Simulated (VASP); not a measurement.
# Pd (Fm-3m) in VASP: single point with PBE

Aim: the single point of Pd with PBE.

Everything below comes from runs of VASP 6.6.1. Logs are shortened: lines on timing, memory, paths and dates and some standing lists are left out, and cuts for length are marked.

## (1) The cell of the first run

The structure is cubic, space group Fm-3m (No. 225). Conventional cell: a = 3.942 Å, b = 3.942 Å, c = 3.942 Å, α = 90.00°, β = 90.00°, γ = 90.00°. Pd (site symmetry m-3m) has 12 Pd at 2.79 Å within 3.7 Å.

## (2) Single point, PBE

File INCAR:

```
SYSTEM = Pd
ALGO = Normal
EDIFF = 1E-6
ENCUT = 500
GGA = PE
GGA_COMPAT = .False.
ISIF = 2
ISMEAR = 0
LASPH = .True.
LCHARG = .False.
LREAL = .False.
LWAVE = .False.
NBANDS = 11
NELM = 120
PREC = Accurate
SIGMA = 0.1
```

File KPOINTS:

```
k-points
0
Gamma
  18 18 18
  0 0 0
```

File POSCAR:

```
Pd
1.0
    0.0000000000      1.9708392302      1.9708392302
    1.9708392302      0.0000000000      1.9708392302
    1.9708392302      1.9708392302      0.0000000000
Pd
1
Direct
    0.0000000000      0.0000000000      0.0000000000
```

Potentials or basis: VASP PAW PBE potentials, release 64 (Pd).

Launch:

```
cat potpaw_PBE.64/Pd/POTCAR > POTCAR
mpirun -np 1 vasp_std > vasp.out
```

OUTCAR:

```text
SYSTEM = Pd
   EDIFF = 1E-6
   ENCUT = 500
   GGA = PE
   ISIF = 2
   ISMEAR = 0
   LASPH = .True.
   LREAL = .False.
   NELM = 120
   PREC = Accurate

 ion  position               nearest neighbor table
   1  0.000  0.000  0.000-

  LATTYP: Found a face centered cubic cell.
 ALAT       =     3.9416784604

  Lattice vectors:

 A1 = (   0.0000000000,   1.9708392302,   1.9708392302)
 A2 = (   1.9708392302,   0.0000000000,   1.9708392302)
 A3 = (   1.9708392302,   1.9708392302,   0.0000000000)

Analysis of symmetry for initial positions (statically):
=====================================================================
 Subroutine PRICEL returns:
 Original cell was already a primitive cell.

 Routine SETGRP: Setting up the symmetry group for a
 face centered cubic supercell.

 Subroutine GETGRP returns: Found 48 space group operations
 (whereof 48 operations were pure point group operations)
 out of a pool of 48 trial point group operations.

The static configuration has the point symmetry O_h .

Analysis of symmetry for dynamics (positions and initial velocities):
=====================================================================
 Subroutine PRICEL returns:
 Original cell was already a primitive cell.

 Routine SETGRP: Setting up the symmetry group for a
 face centered cubic supercell.

 Subroutine GETGRP returns: Found 48 space group operations
 (whereof 48 operations were pure point group operations)
 out of a pool of 48 trial point group operations.

The dynamic configuration has the point symmetry O_h .

 Subroutine INISYM returns: Found 48 space group operations
 (whereof 48 operations are pure point group operations),
 and found     1 'primitive' translations

----------------------------------------------------------------------------------------

                                     Primitive cell

  volume of cell :      15.3103

  direct lattice vectors                    reciprocal lattice vectors
     0.000000000  1.970839230  1.970839230    -0.253699029  0.253699029  0.253699029
     1.970839230  0.000000000  1.970839230     0.253699029 -0.253699029  0.253699029
     1.970839230  1.970839230  0.000000000     0.253699029  0.253699029 -0.253699029

  length of vectors
     2.787187569  2.787187569  2.787187569     0.439419609  0.439419609  0.439419609

  position of ions in fractional coordinates (direct lattice)
     0.000000000  0.000000000  0.000000000

  ion indices of the primitive-cell ions
   primitive index   ion index
                 1           1

----------------------------------------------------------------------------------------

 KPOINTS: k-points

Automatic generation of k-mesh.
 Grid dimensions read from file:
 generate k-points for:   18   18   18

 Generating k-lattice:

  Cartesian coordinates                     Fractional coordinates (reciprocal lattice)
    -0.014094391  0.014094391  0.014094391     0.055555556  0.000000000  0.000000000
     0.014094391 -0.014094391  0.014094391     0.000000000  0.055555556  0.000000000
     0.014094391  0.014094391 -0.014094391     0.000000000  0.000000000  0.055555556

  Length of vectors
     0.024412200  0.024412200  0.024412200

  Shift w.r.t. Gamma in fractional coordinates (k-lattice)
     0.000000000  0.000000000  0.000000000

 Subroutine IBZKPT returns following result:
 ===========================================

 Found    195 irreducible k-points:

 Following reciprocal coordinates:
            Coordinates               Weight
  0.000000  0.000000  0.000000      1.000000
  0.055556  0.000000  0.000000      8.000000
  0.111111  0.000000  0.000000      8.000000
  0.166667  0.000000  0.000000      8.000000
  0.222222  0.000000  0.000000      8.000000
  0.277778  0.000000  0.000000      8.000000
[... 16 lines left out ...]
 -0.277778  0.055556  0.000000     24.000000
 -0.222222  0.055556  0.000000     24.000000
 [... further k-points ...]
   k-points           NKPTS =    195   k-points in BZ     NKDIM =    195   number of bands    NBANDS=     11
   number of dos      NEDOS =    301   number of ions     NIONS =      1
   total plane-waves  NPLWV =   8000
   dimension x,y,z NGX =    20 NGY =   20 NGZ =   20
   dimension x,y,z NGXF=    40 NGYF=   40 NGZF=   40
   ions per type =               1
   NGX,Y,Z   is equivalent  to a cutoff of  11.93, 11.93, 11.93 a.u.
   NGXF,Y,Z  is equivalent  to a cutoff of  23.86, 23.86, 23.86 a.u.
 SYSTEM =  Pd
   PREC   = accura    normal or accurate (medium, high low for compatibility)
   ISTART =      0    job   : 0-new  1-cont  2-samecut
   ICHARG =      2    charge: 1-file 2-atom 10-const
   ISPIN  =      1    spin polarized calculation?
   LNONCOLLINEAR =      F non collinear calculations
   LSORBIT =      F    spin-orbit coupling
   LASPH  =      T    aspherical Exc in radial PAW
   ENCUT  =  500.0 eV  36.75 Ry    6.06 a.u.   5.08  5.08  5.08*2*pi/ulx,y,z
   NELM   =    120;   NELMIN=  2; NELMDL= -5     # of ELM steps
   EDIFF  = 0.1E-05   stopping-criterion for ELM
   LREAL  =      F    real-space projection
   EDIFFG = 0.1E-04   stopping-criterion for IOM
   NSW    =      0    number of steps for IOM
   IBRION =     -1    ionic relax: 0-MD 1-quasi-New 2-CG
   NFREE  =      0    steps in history (QN), initial steepest desc. (CG)
   ISIF   =      2    stress and relaxation
   ISYM   =      2    0-nonsym 1-usesym 2-fastsym
   POTIM  = 0.5000    time-step for ionic-motion
   TEBEG  =    0.0;   TEEND  =   0.0 temperature during run
   PSTRESS=    0.0 pullay stress
   NELECT =      10.0000    total number of electrons
   NUPDOWN=      -1.0000    fix difference up-down
   EMIN   =  10.00;   EMAX   =-10.00  energy-range for DOS
   EFERMI =   0.00;   METHOD = LEGACY
   ISMEAR =     0;   SIGMA  =   0.10  broadening in eV -4-tet -1-fermi 0-gaus
   EFERMI_NEDOS =   21; number of points for ismear=-14 and -15
   IALGO  =     38    algorithm
   IMIX   =      4    mixing-type and parameters
     AMIX     =   0.40;   BMIX     =  1.00
     AMIX_MAG =   1.60;   BMIX_MAG =  1.00
  volume/ion in A,a.u.               =      15.31       103.32
  Fermi-wavevector in a.u.,A,eV,Ry     =   1.420410  2.684185 27.450621  2.017564
  Thomas-Fermi vector in A             =   2.541328
   LORBIT       =      0    0 simple, 1 ext, 2 COOP (PROOUT), +10 PAW based schemes
   GGA     = PE    functional components
   LHFCALC =     F    Hartree Fock is set to
   AEXX    =    0.0000 exact exchange contribution
   IVDW    =     0    specifies the selected vdW correction
   LEPSILON=     F    determine dielectric tensor
   LRPA    =     F    only Hartree local field effects (RPA)
 non-spin polarized calculation
 Gauss-broadening in eV      SIGMA  =   0.10
  energy-cutoff  :      500.00
  volume of cell :       15.31
 maximum number of plane-waves:       397
   NGX = 11   NGY = 11   NGZ = 11

 number of electron      10.0000000 magnetization

 number of electron       9.9999995 magnetization

 Free energy of the ion-electron system (eV)
  ---------------------------------------------------
  ext. energy  EPLUGINS =         0.00000000
  ---------------------------------------------------
  free energy    TOTEN  =        -5.22592085 eV

  energy without entropy =       -5.21369663  energy(sigma->0) =       -5.21980874

 E-fermi :   9.1604     XC(G=0): -12.9535

 val. band max:        9.1590823615   @ k =  -0.4444   0.3889   0.1111
 cond. band min:       9.1664561360   @ k =  -0.3889   0.3889   0.0556
 fundamental gap:      0.0073737745
 Fermi energy:         9.1604445244

 k-point     1 :       0.0000    0.0000    0.0000
  band No.  band energies     occupation
      1       2.3117      2.00000
      2       6.4912      2.00000
      3       6.4912      2.00000
      4       6.4912      2.00000
      5       8.0062      2.00000
      6       8.0062      2.00000
      7      26.3340      0.00000
      8      30.8997      0.00000
      9      30.8997      0.00000
     10      30.8997      0.00000
     11      35.4859      0.00000

 k-point     2 :       0.0556    0.0000    0.0000
  band No.  band energies     occupation
      1       2.4206      2.00000
      2       6.4536      2.00000
      3       6.5283      2.00000
      4       6.5283      2.00000
      5       7.9887      2.00000
      6       7.9887      2.00000
      7      26.4416      0.00000
      8      30.1387      0.00000
      9      31.0172      0.00000
     10      31.0172      0.00000
     11      35.5952      0.00000

 k-point     3 :       0.1111    0.0000    0.0000
  band No.  band energies     occupation
      1       2.7355      2.00000
      2       6.3601      2.00000
      3       6.6252      2.00000
      4       6.6252      2.00000
      5       7.9520      2.00000
      6       7.9520      2.00000
      7      26.6589      0.00000
      8      28.6166      0.00000
      9      31.3479      0.00000
     10      31.3479      0.00000
     11      36.0640      0.00000

 k-point     4 :       0.1667    0.0000    0.0000
  band No.  band energies     occupation
      1       3.2126      2.00000
      2       6.2729      2.00000
      3       6.7337      2.00000
      4       6.7337      2.00000
      5       7.9478      2.00000
      6       7.9478      2.00000
      7      26.1639      0.00000
      8      27.5694      0.00000
      9      31.8177      0.00000
     10      31.8177      0.00000
     11      35.0076      0.00000
[... 239 lines left out ...]
 k-point    22 :      -0.3333    0.0556    0.0000
  band No.  band energies     occupation
      1       4.3225      2.00000
      2       6.5736      2.00000
      3       6.6514      2.00000
      4       7.5909      2.00000
      5       8.5027      2.00000
      6       9.2039      0.53879
      7      19.7075      0.00000
      8      26.4010      0.00000
      9      29.8536      0.00000
     10      31.9009      0.00000
     11      34.8727      0.00000

 k-point    23 :      -0.2778    0.0556    0.0000
  band No.  band energies     occupation
      1       4.2714      2.00000
      2       6.6325      2.00000
      3       6.7568      2.00000
      4       6.8522      2.00000
      5       8.1690      2.00000
      6       8.7407      2.00000
      7      21.7349      0.00000
      8      26.8787      0.00000
      9      30.4548      0.00000
     10      33.2905      0.00000
     11      33.9603      0.00000

 k-point    24 :      -0.2222    0.0556    0.0000
  band No.  band energies     occupation
      1       3.9835      2.00000
      2       6.2860      2.00000
      3       6.7997      2.00000
      4       6.8309      2.00000
      5       7.8980      2.00000
      6       8.3921      2.00000
      7      23.7844      0.00000
      8      27.2723      0.00000
      9      30.9278      0.00000
     10      33.3950      0.00000
     11      33.7050      0.00000

 [... further k-points ...]

------------------------ aborting loop because EDIFF is reached ----------------------------------------

  FORCE on cell =-STRESS in cart. coord.  units (eV):
  Direction    XX          YY          ZZ          XY          YZ          ZX
  --------------------------------------------------------------------------------------
  -------------------------------------------------------------------------------------
  Total       -0.0169086     -0.0169086     -0.0169086      0.0000000      0.0000000      0.0000000
  in kB       -1.7694342     -1.7694342     -1.7694342      0.0000000      0.0000000      0.0000000
  external PRESSURE =      -1.7694342 kB  Pullay stress =       0.0000000 kB

 VOLUME and BASIS-vectors are now :
 -----------------------------------------------------------------------------
  energy-cutoff  :      500.00
  volume of cell :       15.31
      direct lattice vectors                 reciprocal lattice vectors
     0.000000000  1.970839230  1.970839230    -0.253699029  0.253699029  0.253699029
     1.970839230  0.000000000  1.970839230     0.253699029 -0.253699029  0.253699029
     1.970839230  1.970839230  0.000000000     0.253699029  0.253699029 -0.253699029

 POSITION                                       TOTAL-FORCE (eV/Angst)
 -----------------------------------------------------------------------------------
      0.00000      0.00000      0.00000        -0.000000      0.000000     -0.000000
 -----------------------------------------------------------------------------------
    total drift:                                0.000000      0.000000      0.000000

  FREE ENERGIE OF THE ION-ELECTRON SYSTEM (eV)
  ---------------------------------------------------
  free  energy   TOTEN  =        -5.2259208549 eV

  energy  without entropy=       -5.2136966304  energy(sigma->0) =       -5.21980874
```

Run time: 42 s. Hardware: 1 thread of Intel Xeon 8481C, shared host; peak memory 0.15 GiB.

What came out:

```yaml
Free_energy: -5.2259 eV
Pressure: -0.2 GPa
Band_gap_on_the_k_mesh: zero (bands 5 and 6 overlap by 1.49 eV)
```
